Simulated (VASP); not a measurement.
Input of a VASP 6.6.1 run:

File INCAR:

```
SYSTEM = ZrTa3N4
  PREC = Accurate
  ENCUT = 600
  EDIFF = 1E-7
  ISMEAR = 0
  SIGMA = 0.15
  LREAL = .FALSE.
  LASPH = .TRUE.
  NELM = 120
  ALGO = Normal
  ISIF = 3
  LWAVE = .FALSE.
  LCHARG = .FALSE.
  GGA = PE
  IBRION = 2
  NSW = 36
  EDIFFG = -0.08
  GGA_COMPAT = .FALSE.
  NELMIN = 4
```

KPOINTS

```
regular mesh
0
G
  3 3 3
  0 0 0
```

The input POSCAR:

```
ZrTa3N4
1.0
    4.9462756200      0.0000000000      0.0000000000
    0.0000000000      4.9462756200      0.0000000000
    0.0000000000      0.0000000000      4.9462756200
Zr Ta N
1 3 4
Direct
    0.0000000000      0.0000000000      0.0000000000
    0.5000000000      0.0000000000      0.0000000000
    0.0000000000      0.5000000000      0.0000000000
    0.0000000000      0.0000000000      0.5000000000
    0.2425999900      0.2425999900      0.2425999900
    0.2425999900      0.7574000100      0.7574000100
    0.7574000100      0.7574000100      0.2425999900
    0.7574000100      0.2425999900      0.7574000100
```

Potentials or basis: VASP PAW PBE potentials, release 64 (Zr_sv, Ta_pv, N).

Launch:

```sh
$ cat potpaw_PBE.64/Zr_sv/POTCAR potpaw_PBE.64/Ta_pv/POTCAR potpaw_PBE.64/N/POTCAR > POTCAR
$ mpirun -np 1 vasp_std > vasp.out
```

Problem. Estimate the space group after relaxing (to 0.1 Å).

Solution. P-43m (No. 215).

Problem. Estimate the relaxed volume.

Solution. 17.25 Å³/atom.

Forces in eV/Å, atoms in the order of the input:
```
Zr   0.000  0.000  0.000
Ta   0.000  0.000  0.000
Ta   0.000  0.000  0.000
Ta   0.000  0.000  0.000
N   -0.014 -0.014 -0.014
N   -0.014  0.014  0.014
N    0.014  0.014 -0.014
N    0.014 -0.014  0.014
```

Caveat: the k points lie up to 0.41 Å⁻¹ apart in the final cell, too coarse for converged energies and pressures of a metal; an odd number of electrons without spin polarisation forces a metal; a magnetic or distorted state may lie lower.

The PBE cell relaxation behind this (8 atoms in its input) took 4.5 min of wall time on one MPI rank of Intel Xeon 8481C. The host was shared with other jobs, which can slow a run.
